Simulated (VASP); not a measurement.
A run of VASP 6.6.1 is set up as follows.

File INCAR:

```
PREC = Accurate
ENCUT = 500
EDIFF = 1E-6
ISMEAR = 0
SIGMA = 0.1
LREAL = F
LASPH = T
NELM = 120
ALGO = Normal
ISIF = 2
LWAVE = F
LCHARG = F
GGA = PE
NBANDS = 27
GGA_COMPAT = F
```

The input KPOINTS:

```
Automatic mesh
0
Gamma
  6 6 4
```

The input POSCAR:

```
CaTl2H2
1.0
    5.1452492166      0.0000000000      0.0000000000
   -2.5726246083      4.4559165303      0.0000000000
    0.0000000000      0.0000000000      5.0787024563
Ca Tl H
1 2 2
Direct
    0.0000000000      0.0000000000      0.0000000000
    0.3333333333      0.6666666667      0.2775000000
    0.6666666667      0.3333333333      0.7225000000
    0.0000000000      0.0000000000      0.3809000000
    0.0000000000      0.0000000000      0.6191000000
```

Potentials or basis: VASP PAW PBE potentials, release 64 (Ca_sv, Tl_d, H).

The run is started by

```sh
$ cat potpaw_PBE.64/Ca_sv/POTCAR potpaw_PBE.64/Tl_d/POTCAR potpaw_PBE.64/H/POTCAR > POTCAR
$ mpirun -np 1 vasp_std > vasp.out
```

Estimate the largest force.

2.477 eV/Å.

Estimate the pressure.

0.7 GPa.

Forces on the atoms (eV/Å):
```
Ca   0.000  0.000  0.000
Tl   0.000  0.000  0.422
Tl   0.000  0.000 -0.422
H    0.000  0.000  2.477
H    0.000  0.000 -2.477
```

Caveat: forces of over 1 eV/Å act on the atoms, so gaps and moduli don't describe the material at rest.

Timing: the PBE single point behind this (5 atoms in its input) took 66 s (wall time) on one MPI rank of Intel Xeon 8481C. The host was shared, so the time is rough.
